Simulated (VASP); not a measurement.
# SnGeTe2 (R-3m) in VASP: further runs

SnGeTe2 is run at these levels: PBE, r2SCAN; tasks: single point.

Program: VASP 6.6.1. These are calculated values, not measurements. Logs are shortened: lines on timing, memory, paths and dates and some standing lists are left out, and cuts for length are marked.

### 1 The cell of the first run

The structure is trigonal, space group R-3m (No. 166). The conventional cell has a = 4.362 Å, b = 4.362 Å, c = 21.697 Å, α = 90.00°, β = 90.00°, γ = 120.00°. Ge (site symmetry -3m) has 6 Te at 3.03 Å within 4.0 Å. Within 4.2 Å of Sn (site symmetry -3m) lie 6 Te at 3.18 Å. Te (site symmetry 3m) has 3 Ge at 3.03 Å and 3 Sn at 3.18 Å within 4.0 Å.

### 2 Single point, PBE (uniaxial z strain +1.2%)

File INCAR:

```
SYSTEM = SnGeTe2
  PREC = Accurate
  ENCUT = 520
  EDIFF = 1E-7
  ISMEAR = -1
  SIGMA = 0.02
  LREAL = .False.
  LASPH = .True.
  NELM = 100
  ALGO = Normal
  ISIF = 2
  LWAVE = .False.
  LCHARG = .False.
  GGA = PE
  NBANDS = 28
```

File KPOINTS:

```
regular mesh
0
Gamma
  8 8 8
  0 0 0
```

File POSCAR:

```
SnGeTe2
1.0
    2.1809661068      1.2591813688      7.2322713571
   -2.1809661068      1.2591813688      7.2322713571
    0.0000000000     -2.5183627377      7.2322713571
Ge Sn Te
1 1 2
Direct
    1.0000000000      0.0000000000      0.0000000000
    0.5000000000      0.5000000000      0.5000000000
    0.2557924929      0.2557924929      0.2557924929
    0.7442075071      0.7442075071      0.7442075071
```

Potentials or basis: VASP PAW PBE potentials, release 64 (Ge_d, Sn_d, Te).

The run is started by

```bash
cat potpaw_PBE.64/Ge_d/POTCAR potpaw_PBE.64/Sn_d/POTCAR potpaw_PBE.64/Te/POTCAR > POTCAR
mpirun -np 1 vasp_std > vasp.out
```

OUTCAR:

```text
SYSTEM = SnGeTe2
   PREC = Accurate
   ENCUT = 520
   EDIFF = 1E-7
   ISMEAR = -1
   LREAL = .False.
   LASPH = .True.
   NELM = 100
   ISIF = 2
   GGA = PE

 ion  position               nearest neighbor table
   1  0.000  0.000  0.000-   4 3.03   3 3.03   4 3.03   4 3.03   3 3.03   3 3.03
   2  0.500  0.500  0.500-   3 3.18   4 3.18   3 3.18   3 3.18   4 3.18   4 3.18
   3  0.256  0.256  0.256-   1 3.03   1 3.03   1 3.03   2 3.18   2 3.18   2 3.18
   4  0.744  0.744  0.744-   1 3.03   1 3.03   1 3.03   2 3.18   2 3.18   2 3.18

  LATTYP: Found a trigonal (rhomboedric) cell.
 ALAT       =     7.6581916835
 COS(alpha) =     0.8377908443

  Lattice vectors:

 A1 = (   2.1809661068,   1.2591813688,   7.2322713571)
 A2 = (  -2.1809661068,   1.2591813688,   7.2322713571)
 A3 = (   0.0000000000,  -2.5183627377,   7.2322713571)

Analysis of symmetry for initial positions (statically):
=====================================================================
 Subroutine PRICEL returns:
 Original cell was already a primitive cell.

 Routine SETGRP: Setting up the symmetry group for a
 trigonal (rhombohedral) supercell.

 Subroutine GETGRP returns: Found 12 space group operations
 (whereof 12 operations were pure point group operations)
 out of a pool of 12 trial point group operations.

The static configuration has the point symmetry D_3d.

Analysis of symmetry for dynamics (positions and initial velocities):
=====================================================================
 Subroutine PRICEL returns:
 Original cell was already a primitive cell.

 Routine SETGRP: Setting up the symmetry group for a
 trigonal (rhombohedral) supercell.

 Subroutine GETGRP returns: Found 12 space group operations
 (whereof 12 operations were pure point group operations)
 out of a pool of 12 trial point group operations.

The dynamic configuration has the point symmetry D_3d.

 Subroutine INISYM returns: Found 12 space group operations
 (whereof 12 operations are pure point group operations),
 and found     1 'primitive' translations

----------------------------------------------------------------------------------------

                                     Primitive cell

  volume of cell :     119.1690

  direct lattice vectors                    reciprocal lattice vectors
     2.180966107  1.259181369  7.232271357     0.229256199  0.132361128  0.046089716
    -2.180966107  1.259181369  7.232271357    -0.229256199  0.132361128  0.046089716
     0.000000000 -2.518362738  7.232271357     0.000000000 -0.264722257  0.046089716

  length of vectors
     7.658191684  7.658191684  7.658191684     0.268704550  0.268704550  0.268704550

  position of ions in fractional coordinates (direct lattice)
     0.000000000  0.000000000  0.000000000
     0.500000000  0.500000000  0.500000000
     0.255792493  0.255792493  0.255792493
     0.744207507  0.744207507  0.744207507

  ion indices of the primitive-cell ions
   primitive index   ion index
                 1           1
                 2           2
                 3           3
                 4           4

----------------------------------------------------------------------------------------

 KPOINTS: regular mesh

Automatic generation of k-mesh.
 Grid dimensions read from file:
 generate k-points for:    8    8    8

 Generating k-lattice:

  Cartesian coordinates                     Fractional coordinates (reciprocal lattice)
     0.028657025  0.016545141  0.005761215     0.125000000 -0.000000000  0.000000000
    -0.028657025  0.016545141  0.005761215    -0.000000000  0.125000000  0.000000000
     0.000000000 -0.033090282  0.005761215    -0.000000000 -0.000000000  0.125000000

  Length of vectors
     0.033588069  0.033588069  0.033588069

  Shift w.r.t. Gamma in fractional coordinates (k-lattice)
     0.000000000  0.000000000  0.000000000

 Subroutine IBZKPT returns following result:
 ===========================================

 Found     65 irreducible k-points:

 Following reciprocal coordinates:
            Coordinates               Weight
  0.000000  0.000000  0.000000      1.000000
  0.125000 -0.000000  0.000000      6.000000
  0.250000 -0.000000  0.000000      6.000000
  0.375000 -0.000000 -0.000000      6.000000
  0.500000 -0.000000  0.000000      3.000000
  0.125000  0.125000  0.000000      6.000000
[... 16 lines left out ...]
  0.250000  0.125000  0.125000      6.000000
  0.375000  0.125000  0.125000      6.000000
 [... further k-points ...]
   k-points           NKPTS =     65   k-points in BZ     NKDIM =     65   number of bands    NBANDS=     28
   number of dos      NEDOS =    301   number of ions     NIONS =      4
   total plane-waves  NPLWV = 216000
   dimension x,y,z NGX =    60 NGY =   60 NGZ =   60
   dimension x,y,z NGXF=   120 NGYF=  120 NGZF=  120
   ions per type =               1   1   2
   NGX,Y,Z   is equivalent  to a cutoff of  13.02, 13.02, 13.02 a.u.
   NGXF,Y,Z  is equivalent  to a cutoff of  26.05, 26.05, 26.05 a.u.
 SYSTEM =  SnGeTe2
   PREC   = accura    normal or accurate (medium, high low for compatibility)
   ISTART =      0    job   : 0-new  1-cont  2-samecut
   ICHARG =      2    charge: 1-file 2-atom 10-const
   ISPIN  =      1    spin polarized calculation?
   LNONCOLLINEAR =      F non collinear calculations
   LSORBIT =      F    spin-orbit coupling
   LASPH  =      T    aspherical Exc in radial PAW
   ENCUT  =  520.0 eV  38.22 Ry    6.18 a.u.  14.24 14.24 14.24*2*pi/ulx,y,z
   NELM   =    100;   NELMIN=  2; NELMDL= -5     # of ELM steps
   EDIFF  = 0.1E-06   stopping-criterion for ELM
   LREAL  =      F    real-space projection
   EDIFFG = 0.1E-05   stopping-criterion for IOM
   NSW    =      0    number of steps for IOM
   IBRION =     -1    ionic relax: 0-MD 1-quasi-New 2-CG
   NFREE  =      0    steps in history (QN), initial steepest desc. (CG)
   ISIF   =      2    stress and relaxation
   ISYM   =      2    0-nonsym 1-usesym 2-fastsym
   POTIM  = 0.5000    time-step for ionic-motion
   TEBEG  =    0.0;   TEEND  =   0.0 temperature during run
   PSTRESS=    0.0 pullay stress
   NELECT =      40.0000    total number of electrons
   NUPDOWN=      -1.0000    fix difference up-down
   EMIN   =  10.00;   EMAX   =-10.00  energy-range for DOS
   EFERMI =   0.00;   METHOD = LEGACY
   ISMEAR =    -1;   SIGMA  =   0.02  broadening in eV -4-tet -1-fermi 0-gaus
   EFERMI_NEDOS =   21; number of points for ismear=-14 and -15
   IALGO  =     38    algorithm
   IMIX   =      4    mixing-type and parameters
     AMIX     =   0.40;   BMIX     =  1.00
     AMIX_MAG =   1.60;   BMIX_MAG =  1.00
  volume/ion in A,a.u.               =      29.79       201.05
  Fermi-wavevector in a.u.,A,eV,Ry     =   1.137733  2.150004 17.611883  1.294437
  Thomas-Fermi vector in A             =   2.274438
   LORBIT       =      0    0 simple, 1 ext, 2 COOP (PROOUT), +10 PAW based schemes
   GGA     = PE    functional components
   LHFCALC =     F    Hartree Fock is set to
   AEXX    =    0.0000 exact exchange contribution
   IVDW    =     0    specifies the selected vdW correction
   LEPSILON=     F    determine dielectric tensor
   LRPA    =     F    only Hartree local field effects (RPA)
 non-spin polarized calculation
  energy-cutoff  :      520.00
  volume of cell :      119.17
 maximum number of plane-waves:      3230
 NGX is ok and might be reduce to    60
   NGX = 29   NGY = 29   NGZ = 29

 number of electron      40.0000005 magnetization

 Free energy of the ion-electron system (eV)
  ---------------------------------------------------
  ext. energy  EPLUGINS =         0.00000000
  ---------------------------------------------------
  free energy    TOTEN  =       -15.34425350 eV

  energy without entropy =      -15.34422159  energy(sigma->0) =      -15.34423754

 E-fermi :   6.3509     XC(G=0):  -9.5412

 val. band max:        6.2887220437   @ k =   0.0000   0.0000   0.0000
 cond. band min:       6.4353649130   @ k =   0.5000   0.5000   0.0000
 fundamental gap:      0.1466428693
 Fermi energy:         6.3508681855

 k-point     1 :       0.0000    0.0000    0.0000
  band No.  band energies     occupation
      1     -18.8139      2.00000
      2     -18.8139      2.00000
      3     -18.8089      2.00000
      4     -18.8089      2.00000
      5     -18.8089      2.00000
      6     -15.5313      2.00000
[... 20 lines left out ...]
     27      11.2345      0.00000
     28      11.4165      0.00000

 k-point     2 :       0.1250   -0.0000    0.0000
  band No.  band energies     occupation
      1     -18.8142      2.00000
      2     -18.8138      2.00000
      3     -18.8090      2.00000
      4     -18.8088      2.00000
      5     -18.8088      2.00000
      6     -15.5321      2.00000
[... 20 lines left out ...]
     27      10.9346      0.00000
     28      11.7703      0.00000

 k-point     3 :       0.2500   -0.0000    0.0000
  band No.  band energies     occupation
      1     -18.8148      2.00000
      2     -18.8134      2.00000
      3     -18.8092      2.00000
      4     -18.8085      2.00000
      5     -18.8083      2.00000
      6     -15.5344      2.00000
[... 20 lines left out ...]
     27      10.8836      0.00000
     28      12.3830      0.00000

 k-point     4 :       0.3750   -0.0000   -0.0000
  band No.  band energies     occupation
      1     -18.8154      2.00000
      2     -18.8132      2.00000
      3     -18.8094      2.00000
      4     -18.8081      2.00000
      5     -18.8078      2.00000
      6     -15.5371      2.00000
[... 578 lines left out ...]
     27      11.2111      0.00000
     28      11.4967      0.00000

 k-point    23 :       0.2500    0.1250    0.1250
  band No.  band energies     occupation
      1     -18.8142      2.00000
      2     -18.8138      2.00000
      3     -18.8090      2.00000
      4     -18.8088      2.00000
      5     -18.8088      2.00000
      6     -15.5321      2.00000
[... 20 lines left out ...]
     27      10.5795      0.00000
     28      12.1474      0.00000

 k-point    24 :       0.3750    0.1250    0.1250
  band No.  band energies     occupation
      1     -18.8148      2.00000
      2     -18.8135      2.00000
      3     -18.8092      2.00000
      4     -18.8085      2.00000
      5     -18.8083      2.00000
      6     -15.5344      2.00000
[... 20 lines left out ...]
     27      10.9454      0.00000
     28      12.8328      0.00000

 [... further k-points ...]
[... 5 lines left out ...]
  --------------------------------------------------------------------------------------
  -------------------------------------------------------------------------------------
  Total        0.2879530      0.2879530     -0.0598177      0.0000000      0.0000000      0.0000000
  in kB        3.8714087      3.8714087     -0.8042238      0.0000000      0.0000000      0.0000000
  external PRESSURE =       2.3128645 kB  Pullay stress =       0.0000000 kB

 VOLUME and BASIS-vectors are now :
 -----------------------------------------------------------------------------
  energy-cutoff  :      520.00
  volume of cell :      119.17
      direct lattice vectors                 reciprocal lattice vectors
     2.180966107  1.259181369  7.232271357     0.229256199  0.132361128  0.046089716
    -2.180966107  1.259181369  7.232271357    -0.229256199  0.132361128  0.046089716
     0.000000000 -2.518362738  7.232271357     0.000000000 -0.264722257  0.046089716

 POSITION                                       TOTAL-FORCE (eV/Angst)
 -----------------------------------------------------------------------------------
      0.00000      0.00000      0.00000         0.000000      0.000000      0.000000
      0.00000     -0.00000     10.84841         0.000000      0.000000      0.000000
      0.00000     -0.00000      5.54988         0.000000     -0.000000      0.033288
      0.00000     -0.00000     16.14693         0.000000      0.000000     -0.033288
 -----------------------------------------------------------------------------------
    total drift:                                0.000000      0.000000      0.000000

  FREE ENERGIE OF THE ION-ELECTRON SYSTEM (eV)
  ---------------------------------------------------
  free  energy   TOTEN  =       -15.3442535003 eV

  energy  without entropy=      -15.3442215868  energy(sigma->0) =      -15.34423754
```

It took 4 min on 1 thread of Intel Xeon 6975P-C (Granite Rapids), shared host; peak memory 0.61 GiB.

What came out:

| Property | Result |
| --- | --- |
| Free energy | -15.3443 eV |
| Pressure | 0.2 GPa |
| Largest force | 0.033 eV/Å |
| Band gap on the k mesh | 0.15 eV, indirect (least direct gap 0.27 eV) |

Forces in eV/Å, atoms in the order of the input:
```
Ge   0.000  0.000  0.000
Sn   0.000  0.000  0.000
Te   0.000  0.000  0.033
Te   0.000  0.000 -0.033
```

Caveat: the cell differs from its parent crystal (uniaxial z strain +1.2%); spin-orbit coupling is left out, which moves the levels of the heavy elements. A k mesh can miss the band edges.

(Part 1 of 2 ends here.)
